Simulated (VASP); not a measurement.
# Si5P2 (P-3m1) in VASP: single point with PBE

Aim: the single point of Si5P2 with PBE.

All numbers are computed with VASP 6.6.1; they aren't measurements. Logs are shortened: lines on timing, memory, paths and dates and some standing lists are left out, and cuts for length are marked.

### Step 1. The cell of the first run

Symmetry: P-3m1, No. 164, trigonal system. Conventional cell: a = 3.779 Å, b = 3.779 Å, c = 10.834 Å, α = 90.00°, β = 90.00°, γ = 120.00°. Within 3.0 Å of Si (site symmetry 3m) lie 1 P at 2.25 Å and 3 Si at 2.33 Å. Within 3.1 Å of Si (site symmetry 3m) lie 4 Si at 2.33 to 2.35 Å. Within 3.3 Å of Si (site symmetry -3m) lie 6 P at 2.47 Å. P (site symmetry 3m) has 4 Si at 2.25 to 2.47 Å within 3.0 Å.

### Step 2. Single point, PBE

File INCAR:

```
ALGO     = Normal         # electronic algorithm
EDIFF    = 1E-6           # SCF threshold, eV
ENCUT    = 500            # plane-wave cutoff, eV
GGA      = PE             # functional
GGA_COMPAT= False        
ISIF     = 2              # what is computed and relaxed
ISMEAR   = 0              # smearing method
LASPH    = True           # aspherical terms in the spheres
LCHARG   = False          # write CHGCAR
LREAL    = False          # projectors in reciprocal space
LWAVE    = False          # write WAVECAR
NBANDS   = 24             # bands
NELM     = 120            # most SCF steps
PREC     = Accurate       # precision mode
SIGMA    = 0.1            # smearing width, eV
```

File KPOINTS:

```
k-points
0
Gamma
  6 6 2
```

File POSCAR:

```
Si5P2
1.0
    3.7793320328      0.0000000000      0.0000000000
   -1.8896660164      3.2729975498      0.0000000000
    0.0000000000      0.0000000000     10.8335498395
Si P
5 2
Direct
    0.3333333333      0.6666666667      0.3148611709
    0.6666666667      0.3333333333      0.6851388291
    0.0000000000      0.0000000000      0.3913774746
    0.0000000000      0.0000000000      0.6086225254
    0.0000000000      0.0000000000      0.0000000000
    0.3333333333      0.6666666667      0.1068368072
    0.6666666667      0.3333333333      0.8931631928
```

Potentials or basis: VASP PAW PBE potentials, release 64 (Si, P).

Started as:

```bash
cat potpaw_PBE.64/Si/POTCAR potpaw_PBE.64/P/POTCAR > POTCAR
mpirun -np 1 vasp_std > vasp.out
```

OUTCAR:

```text
EDIFF = 1E-6
   ENCUT = 500
   GGA = PE
   ISIF = 2
   ISMEAR = 0
   LASPH = True
   LREAL = False
   NELM = 120
   PREC = Accurate

 ion  position               nearest neighbor table
   1  0.333  0.667  0.315-   6 2.25   3 2.33   3 2.33   3 2.33
   2  0.667  0.333  0.685-   7 2.25   4 2.33   4 2.33   4 2.33
   3  0.000  0.000  0.391-   1 2.33   1 2.33   1 2.33   4 2.35
   4  0.000  0.000  0.609-   2 2.33   2 2.33   2 2.33   3 2.35
   5  0.000  0.000  0.000-   6 2.47   7 2.47   7 2.47   6 2.47   7 2.47   6 2.47
   6  0.333  0.667  0.107-   1 2.25   5 2.47   5 2.47   5 2.47
   7  0.667  0.333  0.893-   2 2.25   5 2.47   5 2.47   5 2.47

  LATTYP: Found a hexagonal cell.
 ALAT       =     3.7793320328
 C/A-ratio  =     2.8665250223

  Lattice vectors:

 A1 = (   3.7793320328,   0.0000000000,   0.0000000000)
 A2 = (  -1.8896660164,   3.2729975498,   0.0000000000)
 A3 = (   0.0000000000,   0.0000000000,  10.8335498395)

Analysis of symmetry for initial positions (statically):
=====================================================================
 Subroutine PRICEL returns:
 Original cell was already a primitive cell.

 Routine SETGRP: Setting up the symmetry group for a
 hexagonal supercell.

 Subroutine GETGRP returns: Found 12 space group operations
 (whereof 12 operations were pure point group operations)
 out of a pool of 24 trial point group operations.

The static configuration has the point symmetry D_3d.

Analysis of symmetry for dynamics (positions and initial velocities):
=====================================================================
 Subroutine PRICEL returns:
 Original cell was already a primitive cell.

 Routine SETGRP: Setting up the symmetry group for a
 hexagonal supercell.

 Subroutine GETGRP returns: Found 12 space group operations
 (whereof 12 operations were pure point group operations)
 out of a pool of 24 trial point group operations.

The dynamic configuration has the point symmetry D_3d.

 Subroutine INISYM returns: Found 12 space group operations
 (whereof 12 operations are pure point group operations),
 and found     1 'primitive' translations

----------------------------------------------------------------------------------------

                                     Primitive cell

  volume of cell :     134.0082

  direct lattice vectors                    reciprocal lattice vectors
     3.779332033  0.000000000  0.000000000     0.264597022  0.152765162  0.000000000
    -1.889666016  3.272997550  0.000000000     0.000000000  0.305530323  0.000000000
     0.000000000  0.000000000 10.833549839     0.000000000  0.000000000  0.092305848

  length of vectors
     3.779332033  3.779332033 10.833549839     0.305530323  0.305530323  0.092305848

  position of ions in fractional coordinates (direct lattice)
     0.333333333  0.666666667  0.314861171
     0.666666667  0.333333333  0.685138829
     0.000000000  0.000000000  0.391377475
     0.000000000  0.000000000  0.608622525
     0.000000000  0.000000000  0.000000000
     0.333333333  0.666666667  0.106836807
     0.666666667  0.333333333  0.893163193

  ion indices of the primitive-cell ions
   primitive index   ion index
                 1           1
                 2           2
                 3           3
                 4           4
                 5           5
                 6           6
                 7           7

----------------------------------------------------------------------------------------

 KPOINTS: k-points

Automatic generation of k-mesh.
 Grid dimensions read from file:
 generate k-points for:    6    6    2

 Generating k-lattice:

  Cartesian coordinates                     Fractional coordinates (reciprocal lattice)
     0.044099504  0.025460860  0.000000000     0.166666667  0.000000000  0.000000000
     0.000000000  0.050921721  0.000000000     0.000000000  0.166666667  0.000000000
     0.000000000  0.000000000  0.046152924     0.000000000  0.000000000  0.500000000

  Length of vectors
     0.050921721  0.050921721  0.046152924

  Shift w.r.t. Gamma in fractional coordinates (k-lattice)
     0.000000000  0.000000000  0.000000000

 Subroutine IBZKPT returns following result:
 ===========================================

 Found     14 irreducible k-points:

 Following reciprocal coordinates:
            Coordinates               Weight
  0.000000  0.000000  0.000000      1.000000
  0.166667 -0.000000  0.000000      6.000000
  0.333333  0.000000  0.000000      6.000000
  0.500000  0.000000  0.000000      3.000000
  0.166667  0.166667  0.000000      6.000000
  0.333333  0.166667  0.000000     12.000000
  0.333333  0.333333  0.000000      2.000000
  0.000000  0.000000  0.500000      1.000000
  0.166667 -0.000000  0.500000      6.000000
  0.333333  0.000000  0.500000      6.000000
  0.500000  0.000000  0.500000      3.000000
  0.166667  0.166667  0.500000      6.000000
  0.333333  0.166667  0.500000     12.000000
  0.333333  0.333333  0.500000      2.000000
   k-points           NKPTS =     14   k-points in BZ     NKDIM =     14   number of bands    NBANDS=     24
   number of dos      NEDOS =    301   number of ions     NIONS =      7
   total plane-waves  NPLWV =  62720
   dimension x,y,z NGX =    28 NGY =   28 NGZ =   80
   dimension x,y,z NGXF=    56 NGYF=   56 NGZF=  160
   ions per type =               5   2
   NGX,Y,Z   is equivalent  to a cutoff of  12.32, 12.32, 12.28 a.u.
   NGXF,Y,Z  is equivalent  to a cutoff of  24.63, 24.63, 24.55 a.u.
 SYSTEM =  unknown system
   PREC   = accura    normal or accurate (medium, high low for compatibility)
   ISTART =      0    job   : 0-new  1-cont  2-samecut
   ICHARG =      2    charge: 1-file 2-atom 10-const
   ISPIN  =      1    spin polarized calculation?
   LNONCOLLINEAR =      F non collinear calculations
   LSORBIT =      F    spin-orbit coupling
   LASPH  =      T    aspherical Exc in radial PAW
   ENCUT  =  500.0 eV  36.75 Ry    6.06 a.u.   6.89  6.89 19.75*2*pi/ulx,y,z
   NELM   =    120;   NELMIN=  2; NELMDL= -5     # of ELM steps
   EDIFF  = 0.1E-05   stopping-criterion for ELM
   LREAL  =      F    real-space projection
   EDIFFG = 0.1E-04   stopping-criterion for IOM
   NSW    =      0    number of steps for IOM
   IBRION =     -1    ionic relax: 0-MD 1-quasi-New 2-CG
   NFREE  =      0    steps in history (QN), initial steepest desc. (CG)
   ISIF   =      2    stress and relaxation
   ISYM   =      2    0-nonsym 1-usesym 2-fastsym
   POTIM  = 0.5000    time-step for ionic-motion
   TEBEG  =    0.0;   TEEND  =   0.0 temperature during run
   PSTRESS=    0.0 pullay stress
   NELECT =      30.0000    total number of electrons
   NUPDOWN=      -1.0000    fix difference up-down
   EMIN   =  10.00;   EMAX   =-10.00  energy-range for DOS
   EFERMI =   0.00;   METHOD = LEGACY
   ISMEAR =     0;   SIGMA  =   0.10  broadening in eV -4-tet -1-fermi 0-gaus
   EFERMI_NEDOS =   21; number of points for ismear=-14 and -15
   IALGO  =     38    algorithm
   IMIX   =      4    mixing-type and parameters
     AMIX     =   0.40;   BMIX     =  1.00
     AMIX_MAG =   1.60;   BMIX_MAG =  1.00
  volume/ion in A,a.u.               =      19.14       129.19
  Fermi-wavevector in a.u.,A,eV,Ry     =   0.994042  1.878467 13.444183  0.988120
  Thomas-Fermi vector in A             =   2.125966
   LORBIT       =      0    0 simple, 1 ext, 2 COOP (PROOUT), +10 PAW based schemes
   GGA     = PE    functional components
   LHFCALC =     F    Hartree Fock is set to
   AEXX    =    0.0000 exact exchange contribution
   IVDW    =     0    specifies the selected vdW correction
   LEPSILON=     F    determine dielectric tensor
   LRPA    =     F    only Hartree local field effects (RPA)
 non-spin polarized calculation
 Gauss-broadening in eV      SIGMA  =   0.10
  energy-cutoff  :      500.00
  volume of cell :      134.01
 maximum number of plane-waves:      3438
 NGX is ok and might be reduce to    28

 number of electron      29.9999999 magnetization

 Free energy of the ion-electron system (eV)
  ---------------------------------------------------
  ext. energy  EPLUGINS =         0.00000000
  ---------------------------------------------------
  free energy    TOTEN  =       -37.72448470 eV

  energy without entropy =      -37.71609968  energy(sigma->0) =      -37.72029219

 E-fermi :   6.3913     XC(G=0):  -9.6575

 val. band max:        6.3602354199   @ k =   0.1667  -0.0000   0.0000
 cond. band min:       6.5379336124   @ k =   0.3333   0.0000   0.5000
 fundamental gap:      0.1776981925
 Fermi energy:         6.3913050081

 k-point     1 :       0.0000    0.0000    0.0000
  band No.  band energies     occupation
      1      -7.2993      2.00000
      2      -5.4364      2.00000
      3      -5.4063      2.00000
      4      -3.0420      2.00000
      5      -0.9884      2.00000
      6       3.0837      2.00000
[... 16 lines left out ...]
     23       9.6654      0.00000
     24      10.5733      0.00000

 k-point     2 :       0.1667   -0.0000    0.0000
  band No.  band energies     occupation
      1      -6.9787      2.00000
      2      -5.1507      2.00000
      3      -5.1010      2.00000
      4      -2.8143      2.00000
      5      -0.8904      2.00000
      6       2.0843      2.00000
[... 16 lines left out ...]
     23      10.3526      0.00000
     24      10.7313      0.00000

 k-point     3 :       0.3333    0.0000    0.0000
  band No.  band energies     occupation
      1      -6.0677      2.00000
      2      -4.5838      2.00000
      3      -4.1358      2.00000
      4      -2.3345      2.00000
      5      -1.2531      2.00000
      6       0.1773      2.00000
[... 16 lines left out ...]
     23      11.2272      0.00000
     24      12.1764      0.00000

 k-point     4 :       0.5000    0.0000    0.0000
  band No.  band energies     occupation
      1      -5.0118      2.00000
      2      -4.6890      2.00000
      3      -3.0586      2.00000
      4      -2.2558      2.00000
      5      -2.0905      2.00000
      6      -0.7271      2.00000
[... 16 lines left out ...]
     23      10.9317      0.00000
     24      13.0533      0.00000

 k-point     5 :       0.1667    0.1667    0.0000
  band No.  band energies     occupation
      1      -6.3602      2.00000
      2      -4.7186      2.00000
      3      -4.4478      2.00000
      4      -2.4235      2.00000
      5      -0.9964      2.00000
      6       0.8016      2.00000
[... 16 lines left out ...]
     23      10.6234      0.00000
     24      10.9944      0.00000

 k-point     6 :       0.3333    0.1667    0.0000
  band No.  band energies     occupation
      1      -5.2749      2.00000
      2      -4.3828      2.00000
      3      -3.2697      2.00000
      4      -2.0442      2.00000
      5      -1.8080      2.00000
      6      -0.5946      2.00000
[... 16 lines left out ...]
     23      11.3225      0.00000
     24      11.5188      0.00000
[... 109 lines left out ...]
 k-point    11 :       0.5000    0.0000    0.5000
  band No.  band energies     occupation
      1      -5.0164      2.00000
      2      -4.6713      2.00000
      3      -3.1443      2.00000
      4      -2.4741      2.00000
      5      -1.2620      2.00000
      6      -1.1497      2.00000
[... 16 lines left out ...]
     23      10.9186      0.00000
     24      11.0486      0.00000

 k-point    12 :       0.1667    0.1667    0.5000
  band No.  band energies     occupation
      1      -6.3393      2.00000
      2      -5.0675      2.00000
      3      -3.4487      2.00000
      4      -3.4414      2.00000
      5      -0.3140      2.00000
      6       0.5731      2.00000
[... 16 lines left out ...]
     23      10.5372      0.00000
     24      10.6309      0.00000

 k-point    13 :       0.3333    0.1667    0.5000
  band No.  band energies     occupation
      1      -5.2597      2.00000
      2      -4.4490      2.00000
      3      -3.0775      2.00000
      4      -2.4009      2.00000
      5      -1.5131      2.00000
      6      -0.7049      2.00000
[... 16 lines left out ...]
     23      11.0576      0.00000
     24      11.5776      0.00000

 k-point    14 :       0.3333    0.3333    0.5000
  band No.  band energies     occupation
      1      -4.4837      2.00000
      2      -4.4837      2.00000
      3      -2.5561      2.00000
      4      -2.2650      2.00000
      5      -1.4334      2.00000
      6      -1.4334      2.00000
[... 16 lines left out ...]
     23      12.5525      0.00000
     24      12.5525      0.00000

------------------------ aborting loop because EDIFF is reached ----------------------------------------

  FORCE on cell =-STRESS in cart. coord.  units (eV):
  Direction    XX          YY          ZZ          XY          YZ          ZX
  --------------------------------------------------------------------------------------
  -------------------------------------------------------------------------------------
  Total       -0.2185903     -0.2185903      0.3759956     -0.0000000      0.0000000      0.0000000
  in kB       -2.6134249     -2.6134249      4.4953327     -0.0000000      0.0000000      0.0000000
  external PRESSURE =      -0.2438391 kB  Pullay stress =       0.0000000 kB

 VOLUME and BASIS-vectors are now :
 -----------------------------------------------------------------------------
  energy-cutoff  :      500.00
  volume of cell :      134.01
      direct lattice vectors                 reciprocal lattice vectors
     3.779332033  0.000000000  0.000000000     0.264597022  0.152765162  0.000000000
    -1.889666016  3.272997550  0.000000000     0.000000000  0.305530323  0.000000000
     0.000000000  0.000000000 10.833549839     0.000000000  0.000000000  0.092305848

 POSITION                                       TOTAL-FORCE (eV/Angst)
 -----------------------------------------------------------------------------------
     -0.00000      2.18200      3.41106         0.000000      0.000000      0.163395
      1.88967      1.09100      7.42249         0.000000     -0.000000     -0.163395
      0.00000      0.00000      4.24001        -0.000000      0.000000     -0.058358
      0.00000      0.00000      6.59354        -0.000000     -0.000000      0.058358
      0.00000      0.00000      0.00000        -0.000000      0.000000      0.000000
     -0.00000      2.18200      1.15742        -0.000000     -0.000000     -0.157099
      1.88967      1.09100      9.67613         0.000000      0.000000      0.157099
 -----------------------------------------------------------------------------------
    total drift:                               -0.000000     -0.000000      0.000000

  FREE ENERGIE OF THE ION-ELECTRON SYSTEM (eV)
  ---------------------------------------------------
  free  energy   TOTEN  =       -37.7244846969 eV

  energy  without entropy=      -37.7160996848  energy(sigma->0) =      -37.72029219
```

It took 60 s on 1 thread of AMD EPYC (Zen 3), shared host; peak memory 0.21 GiB.

What came out:

```yaml
Free_energy: -37.7245 eV
Pressure: 0.0 GPa
Largest_force: 0.163 eV/Å
Band_gap_on_the_k_mesh: zero (bands 15 and 16 overlap by 0.36 eV)
```

Forces in eV/Å, atoms in the order of the input:
```
Si   0.000  0.000  0.163
Si   0.000  0.000 -0.163
Si   0.000  0.000 -0.058
Si   0.000  0.000  0.058
Si   0.000  0.000  0.000
P    0.000  0.000 -0.157
P    0.000  0.000  0.157
```

The gap in the log of VASP goes by the Fermi energy; the results here count the filled bands.